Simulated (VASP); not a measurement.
# Bi (R-3m) in VASP: relaxation of the atoms with PBE

Aim: the relaxation of the atoms of Bi with PBE.

Program: VASP 6.6.1. These are calculated values, not measurements. Logs are shortened: lines on timing, memory, paths and dates and some standing lists are left out, and cuts for length are marked.

## (1) The cell of the first run

It takes space group R-3m (No. 166, trigonal). Conventional cell: a = 4.535 Å, b = 4.535 Å, c = 11.814 Å, α = 90.00°, β = 90.00°, γ = 120.00°. Bi (site symmetry 3m) has 6 Bi at 3.06 to 3.52 Å within 4.0 Å.

## (2) Relaxation of the atoms, PBE

Contents of INCAR:

```
SYSTEM = Bi
  PREC = Accurate
  ENCUT = 520
  EDIFF = 1E-6
  ISMEAR = -1
  SIGMA = 0.05
  LREAL = .False.
  LASPH = .True.
  NELM = 60
  ALGO = Normal
  ISIF = 2
  LWAVE = .False.
  LCHARG = .False.
  GGA = PE
  IBRION = 2
  NSW = 80
  EDIFFG = -0.02
```

Contents of KPOINTS:

```
Automatic mesh
0
Gamma
  9 9 9
  0 0 0
```

Contents of POSCAR:

```
Bi
1.0
    2.2675000000      1.3091417354      3.9380000000
   -2.2675000000      1.3091417354      3.9380000000
    0.0000000000     -2.6182834708      3.9380000000
Bi
2
Direct
    0.2340000000      0.2340000000      0.2340000000
    0.7660000000      0.7660000000      0.7660000000
```

Potentials or basis: VASP PAW PBE potentials, release 64 (Bi_d).

On the command line:

```console
> cat potpaw_PBE.64/Bi_d/POTCAR > POTCAR
> mpirun -np 1 vasp_std > vasp.out
```

OUTCAR:

```text
SYSTEM = Bi
   PREC = Accurate
   ENCUT = 520
   EDIFF = 1E-6
   ISMEAR = -1
   LREAL = .False.
   LASPH = .True.
   NELM = 60
   ISIF = 2
   GGA = PE
   IBRION = 2
   NSW = 80
   EDIFFG = -0.02

 ion  position               nearest neighbor table
   1  0.234  0.234  0.234-   2 3.06   2 3.06   2 3.06   2 3.52   2 3.52   2 3.52
   2  0.766  0.766  0.766-   1 3.06   1 3.06   1 3.06   1 3.52   1 3.52   1 3.52

  LATTYP: Found a trigonal (rhomboedric) cell.
 ALAT       =     4.7289800521
 COS(alpha) =     0.5401781303

  Lattice vectors:

 A1 = (   2.2675000000,   1.3091417354,   3.9380000000)
 A2 = (  -2.2675000000,   1.3091417354,   3.9380000000)
 A3 = (   0.0000000000,  -2.6182834708,   3.9380000000)

Analysis of symmetry for initial positions (statically):
=====================================================================
 Subroutine PRICEL returns:
 Original cell was already a primitive cell.

 Routine SETGRP: Setting up the symmetry group for a
 trigonal (rhombohedral) supercell.

 Subroutine GETGRP returns: Found 12 space group operations
 (whereof 12 operations were pure point group operations)
 out of a pool of 12 trial point group operations.

The static configuration has the point symmetry D_3d.

Analysis of symmetry for dynamics (positions and initial velocities):
=====================================================================
 Subroutine PRICEL returns:
 Original cell was already a primitive cell.

 Routine SETGRP: Setting up the symmetry group for a
 trigonal (rhombohedral) supercell.

 Subroutine GETGRP returns: Found 12 space group operations
 (whereof 12 operations were pure point group operations)
 out of a pool of 12 trial point group operations.

The dynamic configuration has the point symmetry D_3d.

 Subroutine INISYM returns: Found 12 space group operations
 (whereof 12 operations are pure point group operations),
 and found     1 'primitive' translations

----------------------------------------------------------------------------------------

                                     Primitive cell

  volume of cell :      70.1392

  direct lattice vectors                    reciprocal lattice vectors
     2.267500000  1.309141735  3.938000000     0.220507166  0.127309872  0.084645336
[... 91 lines left out ...]
   NFREE  =      1    steps in history (QN), initial steepest desc. (CG)
   ISIF   =      2    stress and relaxation
   ISYM   =      2    0-nonsym 1-usesym 2-fastsym
   POTIM  = 0.5000    time-step for ionic-motion
   TEBEG  =    0.0;   TEEND  =   0.0 temperature during run
   PSTRESS=    0.0 pullay stress
   NELECT =      30.0000    total number of electrons
   NUPDOWN=      -1.0000    fix difference up-down
   EMIN   =  10.00;   EMAX   =-10.00  energy-range for DOS
   EFERMI =   0.00;   METHOD = LEGACY
   ISMEAR =    -1;   SIGMA  =   0.05  broadening in eV -4-tet -1-fermi 0-gaus
   EFERMI_NEDOS =   21; number of points for ismear=-14 and -15
   IALGO  =     38    algorithm
   IMIX   =      4    mixing-type and parameters
     AMIX     =   0.40;   BMIX     =  1.00
     AMIX_MAG =   1.60;   BMIX_MAG =  1.00
  volume/ion in A,a.u.               =      35.07       236.66
  Fermi-wavevector in a.u.,A,eV,Ry     =   1.233469  2.330919 20.700530  1.521446
  Thomas-Fermi vector in A             =   2.368198
   LORBIT       =      0    0 simple, 1 ext, 2 COOP (PROOUT), +10 PAW based schemes
   GGA     = PE    functional components
   LHFCALC =     F    Hartree Fock is set to
   AEXX    =    0.0000 exact exchange contribution
   IVDW    =     0    specifies the selected vdW correction
   LEPSILON=     F    determine dielectric tensor
   LRPA    =     F    only Hartree local field effects (RPA)
 conjugate gradient relaxation of ions
 non-spin polarized calculation
  energy-cutoff  :      520.00
  volume of cell :       70.14
 maximum number of plane-waves:      1934
   NGX = 17   NGY = 17   NGZ = 17

--------------------------------------- Ionic step        1  -------------------------------------------

 number of electron      30.0000004 magnetization

 Free energy of the ion-electron system (eV)
  ---------------------------------------------------
  ext. energy  EPLUGINS =         0.00000000
  ---------------------------------------------------
  free energy    TOTEN  =        -7.75986937 eV

  energy without entropy =       -7.75792782  energy(sigma->0) =       -7.75889859

------------------------ aborting loop because EDIFF is reached ----------------------------------------

  FORCE on cell =-STRESS in cart. coord.  units (eV):
  Direction    XX          YY          ZZ          XY          YZ          ZX
  --------------------------------------------------------------------------------------
  -------------------------------------------------------------------------------------
  Total        0.9367103      0.9367103      0.9424633      0.0000000      0.0000000      0.0000000
  in kB       21.3971018     21.3971018     21.5285171      0.0000000      0.0000000      0.0000000
  external PRESSURE =      21.4409069 kB  Pullay stress =       0.0000000 kB
[... 59 lines left out ...]
--------------------------------------- Ionic step        3  -------------------------------------------

 number of electron      29.9999995 magnetization

 Free energy of the ion-electron system (eV)
  ---------------------------------------------------
  ext. energy  EPLUGINS =         0.00000000
  ---------------------------------------------------
  free energy    TOTEN  =        -7.76552217 eV

  energy without entropy =       -7.76352510  energy(sigma->0) =       -7.76452364

 E-fermi :   6.3479     XC(G=0):  -9.5539

 val. band max:        6.3292233417   @ k =   0.2222   0.2222   0.1111
 cond. band min:       6.5907822688   @ k =   0.4444   0.1111   0.1111
 fundamental gap:      0.2615589272
 Fermi energy:         6.3478577946

 k-point     1 :       0.0000    0.0000    0.0000
  band No.  band energies     occupation
      1     -16.5569      2.00000
      2     -16.5569      2.00000
      3     -16.4076      2.00000
      4     -16.4076      2.00000
      5     -16.3980      2.00000
      6     -16.2271      2.00000
[... 505 lines left out ...]
      6     -16.2952      2.00000
[... 11 lines left out ...]
     18      11.6462      0.00000
     19      12.6743      0.00000

 [... further k-points ...]

------------------------ aborting loop because EDIFF is reached ----------------------------------------

  FORCE on cell =-STRESS in cart. coord.  units (eV):
  Direction    XX          YY          ZZ          XY          YZ          ZX
  --------------------------------------------------------------------------------------
  -------------------------------------------------------------------------------------
  Total        0.7461192      0.7461192      0.6598218      0.0000000      0.0000000      0.0000000
  in kB       17.0434645     17.0434645     15.0721878      0.0000000      0.0000000      0.0000000
  external PRESSURE =      16.3863723 kB  Pullay stress =       0.0000000 kB
[... 17 lines left out ...]
  FREE ENERGIE OF THE ION-ELECTRON SYSTEM (eV)
  ---------------------------------------------------
  free  energy   TOTEN  =        -7.7655221706 eV

  energy  without entropy=       -7.7635251001  energy(sigma->0) =       -7.76452364

 reached required accuracy - stopping structural energy minimisation
```

OSZICAR:

```text
N       E                     dE             d eps       ncg     rms          rms(c)
DAV:   1     0.294034544932E+03    0.29403E+03   -0.16723E+04  3230   0.190E+03
DAV:   2     0.161767191726E+02   -0.27786E+03   -0.27386E+03  3242   0.456E+02
DAV:   3    -0.691499739696E+01   -0.23092E+02   -0.22686E+02  3768   0.155E+02
[... 17 lines left out ...]
DAV:   1    -0.775891770115E+01    0.46755E-02   -0.27048E+00  3551   0.110E+01    0.113E-01
DAV:   2    -0.776547092416E+01   -0.65532E-02   -0.68219E-02  4746   0.265E+00    0.542E-02
DAV:   3    -0.776551869539E+01   -0.47771E-04   -0.63838E-04  3666   0.260E-01    0.361E-02
DAV:   4    -0.776552021144E+01   -0.15161E-05   -0.86017E-05  4728   0.113E-01    0.121E-02
DAV:   5    -0.776552246522E+01   -0.22538E-05   -0.45943E-06  2811   0.244E-02    0.334E-03
DAV:   6    -0.776552217059E+01    0.29463E-06   -0.11823E-06  1666   0.140E-02
   3 F= -.77655222E+01 E0= -.77645236E+01  d E =-.565280E-02
```

It took 2.7 min on 1 thread of Intel Xeon 8481C, shared host; peak memory 0.26 GiB.

Results:

```
Free energy                  : -7.7655 eV
Energy gained by relaxing    : 2.8 meV/atom
Ionic steps                  : 3
Pressure after relaxing      : 1.6 GPa
Largest force after relaxing : 0.011 eV/Å
Band gap on the k mesh       : zero (bands 15 and 16 overlap by 0.01 eV)
```

Forces in eV/Å, atoms in the order of the input:
```
Bi   0.000  0.000  0.011
Bi   0.000  0.000 -0.011
```

Step by step:
| step | energy change (eV) | largest force (eV/Å) | pressure (GPa) |
| --- | --- | --- | --- |
| 1 | 0.0000 | 0.2220 | 2.14 |
| 2 | -0.0037 | 0.1251 | 1.91 |
| 3 | -0.0057 | 0.0114 | 1.64 |

Final structure:
```cif
data_structure
_symmetry_space_group_name_H-M 'P 1'
_symmetry_Int_Tables_number 1
_cell_length_a 4.7290
_cell_length_b 4.7290
_cell_length_c 4.7290
_cell_angle_alpha 57.304
_cell_angle_beta 57.304
_cell_angle_gamma 57.304
_cell_volume 70.14
loop_
_atom_site_label
_atom_site_type_symbol
_atom_site_fract_x
_atom_site_fract_y
_atom_site_fract_z
_atom_site_occupancy
Bi1 Bi 0.23608 0.23608 0.23608 1
Bi2 Bi 0.76392 0.76392 0.76392 1
```

Levels at points of the mesh, in eV from the Fermi level:
```csv
k point,band 12,band 13,band 14,band 15,band 16,band 17,band 18,band 19
"(0.00, 0.00, 0.00)",-7.45,-1.52,-1.16,-1.16,2.68,3.02,3.02,5.55
```

Caveat: spin-orbit coupling is left out, which moves the levels of the heavy elements.

The gap in the log of VASP goes by the Fermi energy; the results here count the filled bands.